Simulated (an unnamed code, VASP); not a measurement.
Si4PI in VASP and in the unnamed code

```
Si P I
1.0
     0.00000    3.79403    3.79403
     3.79403    0.00000    3.79403
     3.79403    3.79403    0.00000
Si P I
4 1 1
Direct
  0.87459 0.87459 0.87459
  0.87459 0.87459 0.37622
  0.87459 0.37622 0.87459
  0.37622 0.87459 0.87459
  0.50000 0.50000 0.50000
  0.25000 0.25000 0.25000
```

Alike in both runs: functional PBE; k mesh 4 × 4 × 4; occupations gaussian, width 0.1 eV; no spin polarisation.

The unnamed code relaxed the structure, and its values are those at the end. VASP's run is a single point on that final structure, the one shown.

|  | VASP | unnamed code |
| --- | --- | --- |
| version | VASP 6.6.1 | unnamed code |
| potentials or method | VASP PAW PBE potentials, release 64 (Si, P, I) | scalar-relativistic, plane waves, PAW |
| plane-wave cutoff (eV) | 520 | 420 |
| valence electrons in the cell | 28 | 38 |

|  | VASP | unnamed code | unnamed code less VASP |
| --- | --- | --- | --- |
| gap on the k mesh at the Fermi level (eV) | none | none | - |
| pressure (GPa) | -0.1 | 0.0 | +0.04 |
| rms of the force components (eV/Å) | 0.013 | 0.012 | -0.0004 |

A gap of «none» marks a metal or a gap that the smearing closes. VASP's potentials hold 28 valence electrons a cell and the unnamed code's 38, so a difference there can come from the potentials and not from the codes.

Spin-orbit coupling is off throughout.

Cost of the runs:

- unnamed code: 28 s of wall time on 1 thread of an Arm Neoverse N1, started by `dft run input.yaml --threads 1 --pin off --max-ram 2560MiB --backend cpu --events-out ev --progress --plain --runs-dir out`.

Each run was timed once on a host shared with other jobs, which can slow it. The unnamed code's time covers its whole relaxation, of 5 steps. The unnamed code was a development build. These times show the scale of the cost.
